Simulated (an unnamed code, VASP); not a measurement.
**One calculation of Re, two programs**

File INCAR:

```
PREC     = Accurate       # precision mode
ENCUT    = 520            # plane-wave cutoff, eV
EDIFF    = 1E-7           # SCF threshold, eV
ISMEAR   = -1             # smearing method
SIGMA    = 0.05           # smearing width, eV
LREAL    = False          # projectors in reciprocal space
LASPH    = True           # aspherical terms in the spheres
NELM     = 100            # most SCF steps
ALGO     = Normal         # electronic algorithm
ISIF     = 2              # what is computed and relaxed
LWAVE    = False          # write WAVECAR
LCHARG   = False          # write CHGCAR
GGA      = PS             # functional
NBANDS   = 18             # bands
```

The input KPOINTS:

```
Automatic mesh
0
Gamma
  15 15 15
```

POSCAR

```
Re
1.0
    1.3839231524      0.7990084046      6.7655941694
   -1.3839231524      0.7990084046      6.7655941694
    0.0000000000     -1.5980168092      6.7655941694
Re
3
Direct
    0.0000000000      0.0000000000      0.0000000000
    0.2221738800      0.2221738800      0.2221738800
    0.7778261200      0.7778261200      0.7778261200
```

Input for the unnamed code:

```yaml
crystal:
  lattice:
    - [1.3839231524, 0.7990084046, 6.7655941694]
    - [-1.3839231524, 0.7990084046, 6.7655941694]
    - [0.0, -1.5980168092, 6.7655941694]
  atoms:
    - { symbol: Re, position: [0.0, 0.0, 0.0] }
    - { symbol: Re, position: [0.22217388, 0.22217388, 0.22217388] }
    - { symbol: Re, position: [0.77782612, 0.77782612, 0.77782612] }
kpoints:
  mp_grid: { grid: [15, 15, 15] }
  band_path:
    path:
      - [0.0, 0.0, 0.0]
      - [0.5, 0.5, 0.5]
      - [0.8240351191, 0.1759648809, 0.5]
      - [0.5, -0.1759648809, 0.1759648809]
      - [0.5, 0.0, 0.0]
      - [0.0, 0.0, 0.0]
      - [0.3379824405, -0.3379824405, 0.0]
      - [0.6620175595, 0.0, 0.3379824405]
      - [0.5, 0.0, 0.5]
    npoints: 5
scf:
  occupations: { method: fermi_dirac, width: 0.05 }
hamiltonian:
  xc: pbesol
  pseudopotentials: { kind: all_electron, lapw: { basis_error: 0.0005 } }
output:
  forces: true
  stress: true
  eigenvalues: true
```

Change from the starting cell: zz strain of +1 %.

Alike in both runs: task single point; functional PBEsol; k mesh 15 × 15 × 15; occupations fermi-dirac, width 0.05 eV; no spin polarisation.

```csv
,VASP,unnamed code
version,VASP 6.6.1,unnamed code
potentials or method,"VASP PAW PBE potentials, release 64 (Re), cutoff 520 eV","all-electron LAPW, scalar-relativistic"
```

The unnamed code gave:

```
pressure (GPa)                                                : -9.9
traceless stress, the component that is largest in VASP (GPa) : -3.39
rms of the force components (eV/Å)                            : 0.022
```

Q: What did VASP give for the same quantities?

A: Pressure (GPa): -10.2; traceless stress, the component that is largest in VASP (GPa): -3.43; rms of the force components (eV/Å): 0.023.

VASP's potentials were made for PBE, not for PBEsol. Atom by atom the forces differ by 0.001 eV/Å (rms over components). The unnamed code ran all-electron here, and VASP with PAW potentials.

Spin-orbit coupling is off throughout.

How long it took:

- unnamed code: 6.4 min of wall time on 1 thread of an Intel Xeon Platinum 8488C (Sapphire Rapids), started by `dft run input.yaml --threads 1 --pin off --max-ram 6144MiB --backend cpu --events-out ev --progress --plain --runs-dir out`.

Each time is that of a single run on a host shared with other jobs, which can slow it. A time includes anything else that the run computed. The unnamed code was a development build. These times show the scale of the cost.
